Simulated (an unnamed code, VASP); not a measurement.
One calculation of AlP, two programs

The input INCAR:

```
SYSTEM = AlP
PREC = Accurate
ENCUT = 500
EDIFF = 1E-6
ISMEAR = -1
SIGMA = 0.05
LREAL = .False.
LASPH = .True.
NELM = 120
ALGO = Normal
ISIF = 2
LWAVE = .False.
LCHARG = .False.
GGA = CA
NBANDS = 11
GGA_COMPAT = .False.
```

Contents of KPOINTS:

```
regular mesh
0
Gamma
  8 8 8
  0 0 0
```

File POSCAR:

```
AlP
1.0
    0.0000000000      2.7789547475      2.7789547475
    2.7789547475      0.0000000000      2.7789547475
    2.7789547475      2.7789547475      0.0000000000
P Al
1 1
Direct
    0.7500000000      0.7500000000      0.7500000000
    0.0000000000      0.0000000000      0.0000000000
```

Contents of input.yaml:

```yaml
crystal:
  lattice:
    - [0.0, 2.7789547475, 2.7789547475]
    - [2.7789547475, 0.0, 2.7789547475]
    - [2.7789547475, 2.7789547475, 0.0]
  atoms:
    - { symbol: P, position: [0.75, 0.75, 0.75] }
    - { symbol: Al, position: [0.0, 0.0, 0.0] }
hamiltonian:
  xc: lda
  pseudopotentials: { kind: paw }
kpoints:
  mp_grid: { grid: [8, 8, 8] }
scf:
  occupations: { method: fermi_dirac, width: 0.05 }
output:
  forces: true
  stress: true
  eigenvalues: true
```

Alike in both runs: task single point; functional LDA; k mesh 8 × 8 × 8; occupations fermi-dirac, width 0.05 eV; no spin polarisation.

|  | VASP | unnamed code |
| --- | --- | --- |
| version | VASP 6.6.1 | unnamed code |
| potentials or method | VASP PAW LDA potentials, release 64 (P, Al) | unnamed-code PAW |
| plane-wave cutoff (eV) | 500 | 420 |
| valence electrons in the cell | 8 | 8 |

```tsv
	VASP	unnamed code	unnamed code less VASP
gap on the k mesh at the Fermi level (eV)	1.54	1.54	+0.005
least direct gap on the mesh (eV)	2.67	2.66	-0.012
pressure (GPa)	-5.3	-5.3	-0.03
```

LDA's correlation is that of Perdew and Zunger in VASP and of Perdew and Wang (1992) in the unnamed code.

How long it took:

- unnamed code: 0.86 s of wall time on 1 thread of an Intel Xeon at 2.3 GHz, started by `dft run input.yaml --threads 1 --pin off --max-ram 3584MiB --backend cpu --events-out ev --progress --plain --runs-dir out`.

Each run was timed once on a shared host, so it is rough. A run may also have computed things that aren't shown. The unnamed code was a development build. These times show the scale of the cost.
